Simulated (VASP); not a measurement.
# SrSb2H (Pmmm) in VASP: notebook

Runs on SrSb2H. Level: PBE. Tasks: single point.

Everything below comes from runs of VASP 6.6.1. Logs are shortened: lines on timing, memory, paths and dates and some standing lists are left out, and cuts for length are marked.

## Step 1: The cell of the first run

The structure is orthorhombic, space group Pmmm (No. 47). Conventional cell: a = 3.318 Å, b = 4.917 Å, c = 6.060 Å, α = 90.00°, β = 90.00°, γ = 90.00°. Within 3.4 Å of Sr (site symmetry mmm) lie 2 Sb at 2.46 Å and 4 H at 2.97 Å and 2 Sr at 3.32 Å. Sb (site symmetry mmm) has 4 Sb at 3.03 to 3.32 Å and 4 H at 3.45 Å and 4 Sr at 3.90 Å within 4.0 Å. Sb (site symmetry mmm) has 2 H at 1.66 Å within 2.2 Å. Within 2.2 Å of H (site symmetry mmm) lie 2 Sb at 1.66 Å.

The cell was generated, and may not be a known phase.

## Step 2: Single point, PBE

INCAR reads:

```
PREC = Accurate
ENCUT = 520
EDIFF = 1E-6
ISMEAR = 0
SIGMA = 0.1
LREAL = False
LASPH = True
NELM = 60
ALGO = Normal
ISIF = 2
LWAVE = False
LCHARG = False
GGA = PE
NBANDS = 18
```

KPOINTS reads:

```
Automatic mesh
0
Gamma
  6 4 4
```

POSCAR reads:

```
SrSb2H
1.0
    3.3184932900      0.0000000000      0.0000000000
    0.0000000000      4.9173593900      0.0000000000
    0.0000000000      0.0000000000      6.0601852000
Sr Sb H
1 2 1
Direct
    0.5000000000      0.0000000000      0.0000000000
    0.5000000000      0.5000000000      0.5000000000
    0.5000000000      0.5000000000      0.0000000000
    0.0000000000      0.5000000000      0.0000000000
```

Potentials or basis: VASP PAW PBE potentials, release 64 (Sr_sv, Sb, H).

The run is started by

```console
cat potpaw_PBE.64/Sr_sv/POTCAR potpaw_PBE.64/Sb/POTCAR potpaw_PBE.64/H/POTCAR > POTCAR
mpirun -np 1 vasp_std > vasp.out
```

OUTCAR:

```text
PREC = Accurate
   ENCUT = 520
   EDIFF = 1E-6
   ISMEAR = 0
   LREAL = False
   LASPH = True
   NELM = 60
   ISIF = 2
   GGA = PE

 ion  position               nearest neighbor table
   1  0.500  0.000  0.000-   3 2.46   3 2.46   4 2.97   4 2.97   4 2.97   4 2.97   2 3.90   2 3.90
                             2 3.90   2 3.90   3 4.13   3 4.13   3 4.13   3 4.13
   2  0.500  0.500  0.500-   3 3.03   3 3.03   1 3.90   1 3.90   1 3.90   1 3.90
   3  0.500  0.500  0.000-   4 1.66   4 1.66   1 2.46   1 2.46   2 3.03   2 3.03   1 4.13   1 4.13
                             1 4.13   1 4.13
   4  0.000  0.500  0.000-   3 1.66   3 1.66   1 2.97   1 2.97   1 2.97   1 2.97

  LATTYP: Found a simple orthorhombic cell.
 ALAT       =     3.3184932900
 B/A-ratio  =     1.4818048314
 C/A-ratio  =     1.8261857628

  Lattice vectors:

 A1 = (   3.3184932900,   0.0000000000,   0.0000000000)
 A2 = (   0.0000000000,   4.9173593900,   0.0000000000)
 A3 = (   0.0000000000,   0.0000000000,   6.0601852000)

Analysis of symmetry for initial positions (statically):
=====================================================================
 Subroutine PRICEL returns:
 Original cell was already a primitive cell.

 Routine SETGRP: Setting up the symmetry group for a
 simple orthorhombic supercell.

 Subroutine GETGRP returns: Found  8 space group operations
 (whereof  8 operations were pure point group operations)
 out of a pool of  8 trial point group operations.

The static configuration has the point symmetry D_2h.

Analysis of symmetry for dynamics (positions and initial velocities):
=====================================================================
 Subroutine PRICEL returns:
 Original cell was already a primitive cell.

 Routine SETGRP: Setting up the symmetry group for a
 simple orthorhombic supercell.

 Subroutine GETGRP returns: Found  8 space group operations
 (whereof  8 operations were pure point group operations)
 out of a pool of  8 trial point group operations.

The dynamic configuration has the point symmetry D_2h.

 Subroutine INISYM returns: Found  8 space group operations
 (whereof  8 operations are pure point group operations),
 and found     1 'primitive' translations

----------------------------------------------------------------------------------------

                                     Primitive cell

  volume of cell :      98.8915

  direct lattice vectors                    reciprocal lattice vectors
     3.318493290  0.000000000  0.000000000     0.301341577  0.000000000  0.000000000
     0.000000000  4.917359390  0.000000000     0.000000000  0.203361178  0.000000000
     0.000000000  0.000000000  6.060185200     0.000000000  0.000000000  0.165011459

  length of vectors
     3.318493290  4.917359390  6.060185200     0.301341577  0.203361178  0.165011459

  position of ions in fractional coordinates (direct lattice)
     0.500000000  0.000000000  0.000000000
     0.500000000  0.500000000  0.500000000
     0.500000000  0.500000000  0.000000000
     0.000000000  0.500000000  0.000000000

  ion indices of the primitive-cell ions
   primitive index   ion index
                 1           1
                 2           2
                 3           3
                 4           4

----------------------------------------------------------------------------------------

 KPOINTS: Automatic mesh

Automatic generation of k-mesh.
 Grid dimensions read from file:
 generate k-points for:    6    4    4

 Generating k-lattice:

  Cartesian coordinates                     Fractional coordinates (reciprocal lattice)
     0.050223596  0.000000000  0.000000000     0.166666667  0.000000000  0.000000000
     0.000000000  0.050840295  0.000000000     0.000000000  0.250000000  0.000000000
     0.000000000  0.000000000  0.041252865     0.000000000  0.000000000  0.250000000

  Length of vectors
     0.050223596  0.050840295  0.041252865

  Shift w.r.t. Gamma in fractional coordinates (k-lattice)
     0.000000000  0.000000000  0.000000000

 Subroutine IBZKPT returns following result:
 ===========================================

 Found     36 irreducible k-points:

 Following reciprocal coordinates:
            Coordinates               Weight
  0.000000  0.000000  0.000000      1.000000
  0.166667  0.000000  0.000000      2.000000
  0.333333  0.000000  0.000000      2.000000
  0.500000  0.000000  0.000000      1.000000
  0.000000  0.250000  0.000000      2.000000
  0.166667  0.250000  0.000000      4.000000
[... 16 lines left out ...]
  0.333333  0.500000  0.250000      4.000000
  0.500000  0.500000  0.250000      2.000000
 [... further k-points ...]
   k-points           NKPTS =     36   k-points in BZ     NKDIM =     36   number of bands    NBANDS=     18
   number of dos      NEDOS =    301   number of ions     NIONS =      4
   total plane-waves  NPLWV =  53760
   dimension x,y,z NGX =    28 NGY =   40 NGZ =   48
   dimension x,y,z NGXF=    56 NGYF=   80 NGZF=   96
   ions per type =               1   2   1
   NGX,Y,Z   is equivalent  to a cutoff of  14.03, 13.52, 13.17 a.u.
   NGXF,Y,Z  is equivalent  to a cutoff of  28.05, 27.05, 26.34 a.u.
 SYSTEM =  unknown system
   PREC   = accura    normal or accurate (medium, high low for compatibility)
   ISTART =      0    job   : 0-new  1-cont  2-samecut
   ICHARG =      2    charge: 1-file 2-atom 10-const
   ISPIN  =      1    spin polarized calculation?
   LNONCOLLINEAR =      F non collinear calculations
   LSORBIT =      F    spin-orbit coupling
   LASPH  =      T    aspherical Exc in radial PAW
   ENCUT  =  520.0 eV  38.22 Ry    6.18 a.u.   6.17  9.14 11.27*2*pi/ulx,y,z
   NELM   =     60;   NELMIN=  2; NELMDL= -5     # of ELM steps
   EDIFF  = 0.1E-05   stopping-criterion for ELM
   LREAL  =      F    real-space projection
[... 7 lines left out ...]
   TEBEG  =    0.0;   TEEND  =   0.0 temperature during run
   PSTRESS=    0.0 pullay stress
   NELECT =      21.0000    total number of electrons
   NUPDOWN=      -1.0000    fix difference up-down
   EMIN   =  10.00;   EMAX   =-10.00  energy-range for DOS
   EFERMI =   0.00;   METHOD = LEGACY
   ISMEAR =     0;   SIGMA  =   0.10  broadening in eV -4-tet -1-fermi 0-gaus
   EFERMI_NEDOS =   21; number of points for ismear=-14 and -15
   IALGO  =     38    algorithm
   IMIX   =      4    mixing-type and parameters
     AMIX     =   0.40;   BMIX     =  1.00
     AMIX_MAG =   1.60;   BMIX_MAG =  1.00
  volume/ion in A,a.u.               =      24.72       166.84
  Fermi-wavevector in a.u.,A,eV,Ry     =   0.976701  1.845697 12.979210  0.953945
  Thomas-Fermi vector in A             =   2.107341
   LORBIT       =      0    0 simple, 1 ext, 2 COOP (PROOUT), +10 PAW based schemes
   GGA     = PE    functional components
   LHFCALC =     F    Hartree Fock is set to
   AEXX    =    0.0000 exact exchange contribution
   IVDW    =     0    specifies the selected vdW correction
   LEPSILON=     F    determine dielectric tensor
   LRPA    =     F    only Hartree local field effects (RPA)
 non-spin polarized calculation
 Gauss-broadening in eV      SIGMA  =   0.10
  energy-cutoff  :      520.00
  volume of cell :       98.89
 maximum number of plane-waves:      2686
 NGX is ok and might be reduce to    28

 number of electron      21.0000000 magnetization

 Free energy of the ion-electron system (eV)
  ---------------------------------------------------
  ext. energy  EPLUGINS =         0.00000000
  ---------------------------------------------------
  free energy    TOTEN  =        -6.96821022 eV

  energy without entropy =       -6.95765225  energy(sigma->0) =       -6.96293123

 E-fermi :   5.5600     XC(G=0):  -8.9956

 val. band max:        5.5424883239   @ k =   0.5000   0.0000   0.0000
 cond. band min:       5.5609423145   @ k =   0.3333   0.2500   0.0000
 fundamental gap:      0.0184539906
 Fermi energy:         5.5600272002

 k-point     1 :       0.0000    0.0000    0.0000
  band No.  band energies     occupation
      1     -30.5148      2.00000
      2     -13.5489      2.00000
      3     -12.5260      2.00000
      4     -12.1629      2.00000
      5      -7.9335      2.00000
      6      -3.7561      2.00000
[... 10 lines left out ...]
     17       9.8325      0.00000
     18      10.8589      0.00000

 k-point     2 :       0.1667    0.0000    0.0000
  band No.  band energies     occupation
      1     -30.4878      2.00000
      2     -13.5106      2.00000
      3     -12.4931      2.00000
      4     -12.4499      2.00000
      5      -7.5535      2.00000
      6      -3.4542      2.00000
[... 10 lines left out ...]
     17      10.0003      0.00000
     18      10.5190      0.00000

 k-point     3 :       0.3333    0.0000    0.0000
  band No.  band energies     occupation
      1     -30.4331      2.00000
      2     -13.4325      2.00000
      3     -12.9757      2.00000
      4     -12.4264      2.00000
      5      -6.4303      2.00000
      6      -2.8685      2.00000
[... 10 lines left out ...]
     17      10.7375      0.00000
     18      10.9426      0.00000

 k-point     4 :       0.5000    0.0000    0.0000
  band No.  band energies     occupation
      1     -30.4053      2.00000
      2     -13.3928      2.00000
      3     -13.2195      2.00000
      4     -12.3925      2.00000
      5      -4.8201      2.00000
      6      -4.2809      2.00000
[... 10 lines left out ...]
     17      10.0929      0.00000
     18      11.3704      0.00000

 k-point     5 :       0.0000    0.2500    0.0000
  band No.  band energies     occupation
      1     -30.5215      2.00000
      2     -13.7036      2.00000
      3     -12.5102      2.00000
      4     -12.1517      2.00000
      5      -7.2736      2.00000
      6      -3.6491      2.00000
[... 10 lines left out ...]
     17      10.7586      0.00000
     18      11.0784      0.00000

 k-point     6 :       0.1667    0.2500    0.0000
  band No.  band energies     occupation
      1     -30.4946      2.00000
      2     -13.6420      2.00000
      3     -12.4778      2.00000
      4     -12.4332      2.00000
      5      -6.9536      2.00000
      6      -3.3609      2.00000
[... 10 lines left out ...]
     17      10.4038      0.00000
     18      11.5430      0.00000

 k-point     7 :       0.3333    0.2500    0.0000
  band No.  band energies     occupation
      1     -30.4403      2.00000
      2     -13.5151      2.00000
      3     -12.9525      2.00000
      4     -12.4119      2.00000
      5      -5.9812      2.00000
      6      -2.8617      2.00000
[... 10 lines left out ...]
     17       9.7971      0.00000
     18      11.1099      0.00000

 k-point     8 :       0.5000    0.2500    0.0000
  band No.  band energies     occupation
      1     -30.4127      2.00000
      2     -13.4489      2.00000
      3     -13.1950      2.00000
      4     -12.3784      2.00000
      5      -4.4427      2.00000
      6      -4.2224      2.00000
[... 10 lines left out ...]
     17      10.0742      0.00000
     18      11.5885      0.00000
[... 229 lines left out ...]
     17       9.9584      0.00000
     18      10.2692      0.00000

 k-point    20 :       0.5000    0.2500    0.2500
  band No.  band energies     occupation
      1     -30.4127      2.00000
      2     -13.4484      2.00000
      3     -13.1949      2.00000
      4     -12.3797      2.00000
      5      -4.4286      2.00000
      6      -4.0228      2.00000
[... 10 lines left out ...]
     17      10.0744      0.00000
     18      10.3653      0.00000

 k-point    21 :       0.0000    0.5000    0.2500
  band No.  band energies     occupation
      1     -30.5280      2.00000
      2     -13.8388      2.00000
      3     -12.4959      2.00000
      4     -12.1404      2.00000
      5      -6.4176      2.00000
      6      -4.0411      2.00000
[... 10 lines left out ...]
     17      10.9163      0.00000
     18      11.1050      0.00000

 k-point    22 :       0.1667    0.5000    0.2500
  band No.  band energies     occupation
      1     -30.5014      2.00000
      2     -13.7583      2.00000
      3     -12.4638      2.00000
      4     -12.4176      2.00000
      5      -6.1768      2.00000
      6      -3.7493      2.00000
[... 10 lines left out ...]
     17      11.0800      0.00000
     18      11.8324      0.00000

 k-point    23 :       0.3333    0.5000    0.2500
  band No.  band energies     occupation
      1     -30.4474      2.00000
      2     -13.5898      2.00000
      3     -12.9307      2.00000
      4     -12.3985      2.00000
      5      -5.4411      2.00000
      6      -3.0829      2.00000
[... 10 lines left out ...]
     17       9.7476      0.00000
     18      11.3938      0.00000

 k-point    24 :       0.5000    0.5000    0.2500
  band No.  band energies     occupation
      1     -30.4201      2.00000
      2     -13.5013      2.00000
      3     -13.1701      2.00000
      4     -12.3653      2.00000
      5      -4.5833      2.00000
      6      -3.3282      2.00000
[... 10 lines left out ...]
     17       9.2010      0.00000
     18      10.7968      0.00000

 [... further k-points ...]

------------------------ aborting loop because EDIFF is reached ----------------------------------------

  FORCE on cell =-STRESS in cart. coord.  units (eV):
  Direction    XX          YY          ZZ          XY          YZ          ZX
  --------------------------------------------------------------------------------------
  -------------------------------------------------------------------------------------
  Total       13.7787737     38.0363726      0.7994601      0.0000000      0.0000000      0.0000000
  in kB      223.2350381    616.2414186     12.9523501      0.0000000      0.0000000      0.0000000
  external PRESSURE =     284.1429356 kB  Pullay stress =       0.0000000 kB

 VOLUME and BASIS-vectors are now :
 -----------------------------------------------------------------------------
  energy-cutoff  :      520.00
  volume of cell :       98.89
      direct lattice vectors                 reciprocal lattice vectors
     3.318493290  0.000000000  0.000000000     0.301341577  0.000000000  0.000000000
     0.000000000  4.917359390  0.000000000     0.000000000  0.203361178  0.000000000
     0.000000000  0.000000000  6.060185200     0.000000000  0.000000000  0.165011459

 POSITION                                       TOTAL-FORCE (eV/Angst)
 -----------------------------------------------------------------------------------
      1.65925      0.00000      0.00000         0.000000      0.000000      0.000000
      1.65925      2.45868      3.03009         0.000000      0.000000      0.000000
      1.65925      2.45868      0.00000         0.000000      0.000000      0.000000
      0.00000      2.45868      0.00000         0.000000      0.000000      0.000000
 -----------------------------------------------------------------------------------
    total drift:                               -0.000000     -0.000000     -0.000000

  FREE ENERGIE OF THE ION-ELECTRON SYSTEM (eV)
  ---------------------------------------------------
  free  energy   TOTEN  =        -6.9682102159 eV

  energy  without entropy=       -6.9576522522  energy(sigma->0) =       -6.96293123
```

Wall time 1.9 min (1 thread of Intel Xeon 8259CL, shared host); peak memory 0.26 GiB.

Results:

```yaml
Free_energy: -6.9682 eV
Pressure: 28.4 GPa
Band_gap_on_the_k_mesh: zero (an odd number of electrons rules out a gap without spin polarisation)
```

Caveat: the stress differs along the axes, from 1 to 62 GPa; spin-orbit coupling is left out, which moves the levels of the heavy elements; an odd number of electrons without spin polarisation forces a metal; a magnetic or distorted state may lie lower.

(Continued in part 2 of 2.)
